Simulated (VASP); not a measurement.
# KTaO3 (Pm-3m) in VASP: a series of runs

The runs below take KTaO3 through single point, with r2SCAN.

Program: VASP 6.6.1. These are calculated values, not measurements. Logs are shortened: lines on timing, memory, paths and dates and some standing lists are left out, and cuts for length are marked.

### 1 The cell of the first run

The structure is cubic, space group Pm-3m (No. 221). The conventional cell has a = 3.936 Å, b = 3.936 Å, c = 3.936 Å, α = 90.00°, β = 90.00°, γ = 90.00°. Within 3.7 Å of K (site symmetry m-3m) lie 12 O at 2.78 Å and 8 Ta at 3.41 Å. Ta (site symmetry m-3m) has 6 O at 1.97 Å within 2.6 Å. O (site symmetry 4/mmm) has 2 Ta at 1.97 Å within 2.6 Å.

### 2 Single point, r2SCAN (12.20 Å³/atom)

Input file POSCAR:

```
KTaO3
1.0
    3.9362413878      0.0000000000      0.0000000000
    0.0000000000      3.9362413878      0.0000000000
    0.0000000000      0.0000000000      3.9362413878
K Ta O
1 1 3
Direct
    0.0000000000      0.0000000000      0.0000000000
    0.5000000000      0.5000000000      0.5000000000
    0.0000000000      0.5000000000      0.5000000000
    0.5000000000      0.5000000000      0.0000000000
    0.5000000000      0.0000000000      0.5000000000
```

Input file INCAR.step1:

```
ALGO = Normal
EDIFF = 1E-4
ENCUT = 520
GGA = PE
ISMEAR = 0
LASPH = T
LCHARG = F
LREAL = F
LWAVE = T
NBANDS = 27
NELM = 60
PREC = Accurate
SIGMA = 0.05
```

Input file INCAR.step2:

```
ALGO = Normal
EDIFF = 1E-6
ENCUT = 520
ISIF = 2
ISMEAR = 0
ISTART = 1
LASPH = T
LCHARG = T
LELF = T
LMIXTAU = T
LREAL = F
LVHAR = T
LWAVE = F
METAGGA = R2SCAN
NBANDS = 27
NELM = 60
PREC = Accurate
SIGMA = 0.05
```

Input file KPOINTS:

```
k-points
0
Gamma
  6 6 6
```

Potentials or basis: VASP PAW PBE potentials, release 64 (K_sv, Ta_pv, O).

The run is started by

```sh
$ cat potpaw_PBE.64/K_sv/POTCAR potpaw_PBE.64/Ta_pv/POTCAR potpaw_PBE.64/O/POTCAR > POTCAR
$ cp INCAR.step1 INCAR
$ mpirun -np 1 vasp_std > vasp.out
$ cp INCAR.step2 INCAR
$ mpirun -np 1 vasp_std > vasp.out
```

OUTCAR:

```text
EDIFF = 1E-6
   ENCUT = 520
   ISIF = 2
   ISMEAR = 0
   ISTART = 1
   LASPH = T
   LREAL = F
   METAGGA = R2SCAN
   NELM = 60
   PREC = Accurate

 ion  position               nearest neighbor table
   1  0.000  0.000  0.000-   3 2.78   4 2.78   5 2.78   3 2.78   5 2.78   3 2.78   4 2.78   3 2.78
                             4 2.78   5 2.78   5 2.78   4 2.78   2 3.41   2 3.41   2 3.41   2 3.41
   2  0.500  0.500  0.500-   3 1.97   4 1.97   5 1.97   4 1.97   5 1.97   3 1.97   1 3.41   1 3.41
                             1 3.41   1 3.41   1 3.41   1 3.41   1 3.41   1 3.41
   3  0.000  0.500  0.500-   2 1.97   2 1.97   1 2.78   1 2.78   1 2.78   1 2.78
   4  0.500  0.500  0.000-   2 1.97   2 1.97   1 2.78   1 2.78   1 2.78   1 2.78
   5  0.500  0.000  0.500-   2 1.97   2 1.97   1 2.78   1 2.78   1 2.78   1 2.78

  LATTYP: Found a simple cubic cell.
 ALAT       =     3.9362413878

  Lattice vectors:

 A1 = (   3.9362413878,   0.0000000000,   0.0000000000)
 A2 = (   0.0000000000,   3.9362413878,   0.0000000000)
 A3 = (   0.0000000000,   0.0000000000,   3.9362413878)

Analysis of symmetry for initial positions (statically):
=====================================================================
 Subroutine PRICEL returns:
 Original cell was already a primitive cell.

 Routine SETGRP: Setting up the symmetry group for a
 simple cubic supercell.

 Subroutine GETGRP returns: Found 48 space group operations
 (whereof 48 operations were pure point group operations)
 out of a pool of 48 trial point group operations.

The static configuration has the point symmetry O_h .

Analysis of symmetry for dynamics (positions and initial velocities):
=====================================================================
 Subroutine PRICEL returns:
 Original cell was already a primitive cell.

 Routine SETGRP: Setting up the symmetry group for a
 simple cubic supercell.

 Subroutine GETGRP returns: Found 48 space group operations
 (whereof 48 operations were pure point group operations)
 out of a pool of 48 trial point group operations.

The dynamic configuration has the point symmetry O_h .

 Subroutine INISYM returns: Found 48 space group operations
 (whereof 48 operations are pure point group operations),
 and found     1 'primitive' translations

[... 94 lines left out ...]
   NELM   =     60;   NELMIN=  2; NELMDL=  0     # of ELM steps
   EDIFF  = 0.1E-05   stopping-criterion for ELM
   LREAL  =      F    real-space projection
   EDIFFG = 0.1E-04   stopping-criterion for IOM
   NSW    =      0    number of steps for IOM
   IBRION =     -1    ionic relax: 0-MD 1-quasi-New 2-CG
   NFREE  =      0    steps in history (QN), initial steepest desc. (CG)
   ISIF   =      2    stress and relaxation
   ISYM   =      2    0-nonsym 1-usesym 2-fastsym
   POTIM  = 0.5000    time-step for ionic-motion
   TEBEG  =    0.0;   TEEND  =   0.0 temperature during run
   PSTRESS=    0.0 pullay stress
   NELECT =      38.0000    total number of electrons
   NUPDOWN=      -1.0000    fix difference up-down
   EMIN   =  10.00;   EMAX   =-10.00  energy-range for DOS
   EFERMI =   0.00;   METHOD = LEGACY
   ISMEAR =     0;   SIGMA  =   0.05  broadening in eV -4-tet -1-fermi 0-gaus
   EFERMI_NEDOS =   21; number of points for ismear=-14 and -15
   IALGO  =     38    algorithm
   IMIX   =      4    mixing-type and parameters
     AMIX     =   0.40;   BMIX     =  1.00
     AMIX_MAG =   1.60;   BMIX_MAG =  1.00
  volume/ion in A,a.u.               =      12.20        82.31
  Fermi-wavevector in a.u.,A,eV,Ry     =   1.398259  2.642326 26.601137  1.955128
  Thomas-Fermi vector in A             =   2.521435
   LORBIT       =      0    0 simple, 1 ext, 2 COOP (PROOUT), +10 PAW based schemes
   METAGGA = R2SCAN    functional components
   LHFCALC =     F    Hartree Fock is set to
   AEXX    =    0.0000 exact exchange contribution
   IVDW    =     0    specifies the selected vdW correction
   LEPSILON=     F    determine dielectric tensor
   LRPA    =     F    only Hartree local field effects (RPA)
 non-spin polarized calculation
 Gauss-broadening in eV      SIGMA  =   0.05
  energy-cutoff  :      520.00
  volume of cell :       60.99
 maximum number of plane-waves:      1662
 NGX is ok and might be reduce to    30

 number of electron      37.9999992 magnetization

 Free energy of the ion-electron system (eV)
  ---------------------------------------------------
  ext. energy  EPLUGINS =         0.00000000
  ---------------------------------------------------
  free energy    TOTEN  =       -87.07130714 eV

  energy without entropy =      -87.07130714  energy(sigma->0) =      -87.07130714

 E-fermi :   1.9465     XC(G=0): -11.7817

 val. band max:        1.6940290378   @ k =   0.5000   0.5000   0.5000
 cond. band min:       4.3906931861   @ k =   0.0000   0.0000   0.0000
 fundamental gap:      2.6966641483
 Fermi energy:         1.9465210461

 k-point     1 :       0.0000    0.0000    0.0000
  band No.  band energies     occupation
      1     -33.3936      2.00000
      2     -33.3936      2.00000
      3     -33.3936      2.00000
      4     -26.7281      2.00000
      5     -17.0029      2.00000
      6     -16.3285      2.00000
[... 589 lines left out ...]
     26      13.8172      0.00000
     27      14.7242      0.00000

------------------------ aborting loop because EDIFF is reached ----------------------------------------

  FORCE on cell =-STRESS in cart. coord.  units (eV):
  Direction    XX          YY          ZZ          XY          YZ          ZX
  --------------------------------------------------------------------------------------
  -------------------------------------------------------------------------------------
  Total        3.9910457      3.9910457      3.9910457     -0.0000000      0.0000000     -0.0000000
  in kB      104.8460594    104.8460594    104.8460594     -0.0000000      0.0000000     -0.0000000
  external PRESSURE =     104.8460594 kB  Pullay stress =       0.0000000 kB

 VOLUME and BASIS-vectors are now :
 -----------------------------------------------------------------------------
  energy-cutoff  :      520.00
  volume of cell :       60.99
      direct lattice vectors                 reciprocal lattice vectors
     3.936241388  0.000000000  0.000000000     0.254049460  0.000000000  0.000000000
     0.000000000  3.936241388  0.000000000     0.000000000  0.254049460  0.000000000
     0.000000000  0.000000000  3.936241388     0.000000000  0.000000000  0.254049460

 POSITION                                       TOTAL-FORCE (eV/Angst)
 -----------------------------------------------------------------------------------
      0.00000      0.00000      0.00000         0.000000      0.000000      0.000000
      1.96812      1.96812      1.96812         0.000000      0.000000      0.000000
      0.00000      1.96812      1.96812         0.000000      0.000000      0.000000
      1.96812      1.96812      0.00000         0.000000      0.000000      0.000000
      1.96812      0.00000      1.96812         0.000000      0.000000      0.000000
 -----------------------------------------------------------------------------------
    total drift:                                0.000000      0.000000     -0.000000

  FREE ENERGIE OF THE ION-ELECTRON SYSTEM (eV)
  ---------------------------------------------------
  free  energy   TOTEN  =       -87.0713071364 eV

  energy  without entropy=      -87.0713071364  energy(sigma->0) =      -87.07130714
```

OUTCAR.step1:

```text
EDIFF = 1E-4
   ENCUT = 520
   GGA = PE
   ISMEAR = 0
[... 828 lines left out ...]
      1.96812      1.96812      1.96812         0.000000      0.000000      0.000000
      0.00000      1.96812      1.96812         0.000000      0.000000      0.000000
      1.96812      1.96812      0.00000         0.000000      0.000000      0.000000
      1.96812      0.00000      1.96812         0.000000      0.000000      0.000000
 -----------------------------------------------------------------------------------
    total drift:                                0.000000      0.000000     -0.000000

  FREE ENERGIE OF THE ION-ELECTRON SYSTEM (eV)
  ---------------------------------------------------
  free  energy   TOTEN  =       -40.8643119666 eV

  energy  without entropy=      -40.8643119666  energy(sigma->0) =      -40.86431197
```

It took 89 s on 1 thread of Intel Xeon Platinum 8488C (Sapphire Rapids), shared host; peak memory 0.18 GiB.

Results:

- Free energy: -87.0713 eV
- Pressure: 10.5 GPa
- Band gap on the k mesh: 2.70 eV (least direct gap 3.33 eV)

Caveat: the cell stands under pressure; the PAW data sets were made with another functional, which shifts forces and pressure a little; spin-orbit coupling is left out, which moves the levels of the heavy elements. A k mesh can miss the band edges.

### 3 Single point, r2SCAN (12.45 Å³/atom)

This run uses another cell than the first one, of 12.45 Å³/atom.

POSCAR, as its differences from that of step 2:

```diff
@@ -2,5 +2,5 @@
 1.0
-    3.9362413878      0.0000000000      0.0000000000
-    0.0000000000      3.9362413878      0.0000000000
-    0.0000000000      0.0000000000      3.9362413878
+    3.9633887380      0.0000000000      0.0000000000
+    0.0000000000      3.9633887380      0.0000000000
+    0.0000000000      0.0000000000      3.9633887380
 K Ta O
```

Input file INCAR.step1:

```
PREC     = Accurate       # precision mode
ENCUT    = 520            # plane-wave cutoff, eV
ISMEAR   = 0              # smearing method
SIGMA    = 0.05           # smearing width, eV
LREAL    = False          # projectors in reciprocal space
LASPH    = True           # aspherical terms in the spheres
NELM     = 80             # most SCF steps
NBANDS   = 27             # bands
GGA      = PE             # functional
ALGO     = Normal         # electronic algorithm
EDIFF    = 1E-4           # SCF threshold, eV
LWAVE    = True           # write WAVECAR
LCHARG   = False          # write CHGCAR
```

Input file INCAR.step2:

```
PREC     = Accurate       # precision mode
ENCUT    = 520            # plane-wave cutoff, eV
EDIFF    = 1E-7           # SCF threshold, eV
ISMEAR   = 0              # smearing method
SIGMA    = 0.05           # smearing width, eV
LREAL    = False          # projectors in reciprocal space
LASPH    = True           # aspherical terms in the spheres
NELM     = 80             # most SCF steps
ALGO     = Normal         # electronic algorithm
ISIF     = 2              # what is computed and relaxed
LWAVE    = False          # write WAVECAR
LCHARG   = True           # write CHGCAR
METAGGA  = R2SCAN         # meta-GGA
LMIXTAU  = True         
LELF     = True           # ELF
LVHAR    = True         
NBANDS   = 27             # bands
ISTART   = 1
```

Input file KPOINTS:

```
Automatic mesh
0
Gamma
  6 6 6
```

Potentials or basis: VASP PAW PBE potentials, release 64 (K_sv, Ta_pv, O).

The run is started by

```sh
$ cat potpaw_PBE.64/K_sv/POTCAR potpaw_PBE.64/Ta_pv/POTCAR potpaw_PBE.64/O/POTCAR > POTCAR
$ cp INCAR.step1 INCAR
$ mpirun -np 1 vasp_std > vasp.out
$ cp INCAR.step2 INCAR
$ mpirun -np 1 vasp_std > vasp.out
```

Run time: 90 s. Hardware: 1 thread of Intel Xeon Platinum 8488C (Sapphire Rapids), shared host; peak memory 0.19 GiB.

The run converged. Its results:

```
Free energy            : -87.1360 eV
Pressure               : 5.4 GPa
Band gap on the k mesh : 2.65 eV (least direct gap 3.29 eV)
```

Levels at points of the mesh, in eV from the valence-band top:
```csv
k point,band 16,band 17,band 18,band 19,band 20,band 21,band 22,band 23
"(0.00, 0.00, 0.00)",-1.13,-0.65,-0.65,-0.65,2.65,2.65,2.65,7.30
"(0.50, 0.00, 0.00)",-2.19,-1.59,-0.88,-0.88,2.81,5.57,5.57,7.33
"(0.50, 0.50, 0.00)",-1.70,-1.49,-1.49,-0.04,5.61,5.61,6.95,8.37
"(0.50, 0.50, 0.50)",-4.02,0.00,0.00,0.00,7.10,7.10,7.10,9.72
```

Caveat: the cell stands under pressure; the PAW data sets were made with another functional, which shifts forces and pressure a little; spin-orbit coupling is left out, which moves the levels of the heavy elements. A k mesh can miss the band edges.

### 4 Single point, r2SCAN (12.60 Å³/atom)

This run uses another cell than the first one, of 12.60 Å³/atom.

POSCAR, as its differences from that of step 3:

```diff
@@ -2,5 +2,5 @@
 1.0
-    3.9633887380      0.0000000000      0.0000000000
-    0.0000000000      3.9633887380      0.0000000000
-    0.0000000000      0.0000000000      3.9633887380
+    3.9786158637      0.0000000000      0.0000000000
+    0.0000000000      3.9786158637      0.0000000000
+    0.0000000000      0.0000000000      3.9786158637
 K Ta O
```

Input file INCAR.step1:

```
PREC = Accurate ; ENCUT = 520
ISMEAR = 0 ; SIGMA = 0.05
LREAL = False ; LASPH = True
NELM = 100 ; NBANDS = 27
GGA = PE ; ALGO = Normal
EDIFF = 1E-4 ; LWAVE = True
LCHARG = False
```

Input file INCAR.step2:

```
PREC = Accurate ; ENCUT = 520
EDIFF = 1E-6 ; ISMEAR = 0
SIGMA = 0.05 ; LREAL = False
LASPH = True ; NELM = 100
ALGO = Normal ; ISIF = 2
LWAVE = False ; LCHARG = True
METAGGA = R2SCAN ; LMIXTAU = True
LELF = True ; LVHAR = True
NBANDS = 27 ; ISTART = 1
```

KPOINTS is that of step 3.

The run is started by

```sh
$ cat potpaw_PBE.64/K_sv/POTCAR potpaw_PBE.64/Ta_pv/POTCAR potpaw_PBE.64/O/POTCAR > POTCAR
$ cp INCAR.step1 INCAR
$ mpirun -np 1 vasp_std > vasp.out
$ cp INCAR.step2 INCAR
$ mpirun -np 1 vasp_std > vasp.out
```

Wall time 78 s (1 thread of Intel Xeon Platinum 8488C (Sapphire Rapids), shared host); peak memory 0.19 GiB.

Results (log left out):

```yaml
Free_energy: -87.1554 eV
Pressure: 2.8 GPa
Band_gap_on_the_k_mesh: 2.62 eV (least direct gap 3.27 eV)
```

Levels at points of the mesh, in eV from the valence-band top:
```
           k point  band 17  band 18  band 19  band 20  band 21  band 22
(0.00, 0.00, 0.00)    -0.65    -0.65    -0.65     2.62     2.62     2.62
(0.50, 0.00, 0.00)    -1.56    -0.89    -0.89     2.77     5.49     5.49
(0.50, 0.50, 0.00)    -1.48    -1.48    -0.04     5.53     5.53     6.85
(0.50, 0.50, 0.50)     0.00     0.00     0.00     6.99     6.99     6.99
```

Caveat: the PAW data sets were made with another functional, which shifts forces and pressure a little; spin-orbit coupling is left out, which moves the levels of the heavy elements. A k mesh can miss the band edges.

### 5 Overview

```tsv
cell	gap on the mesh (eV)	pressure (GPa)
a = 3.936 Å, 5 atoms	2.70	10.5
a = 3.963 Å, 5 atoms	2.65	5.4
a = 3.979 Å, 5 atoms	2.62	2.8
```

Alike in all rows: task single point; level r2SCAN; potentials or basis VASP PAW PBE potentials, release 64 (K_sv, Ta_pv, O); no spin polarisation; k mesh 6 × 6 × 6; cutoff (eV) 520; smearing gaussian 0.05 eV.

Caveats: the PAW data sets were made with another functional, which shifts forces and pressure a little; spin-orbit coupling is left out, which moves the levels of the heavy elements; the cell stands under pressure (at least some runs).

Absolute energies hang on the potentials; compare differences alone.
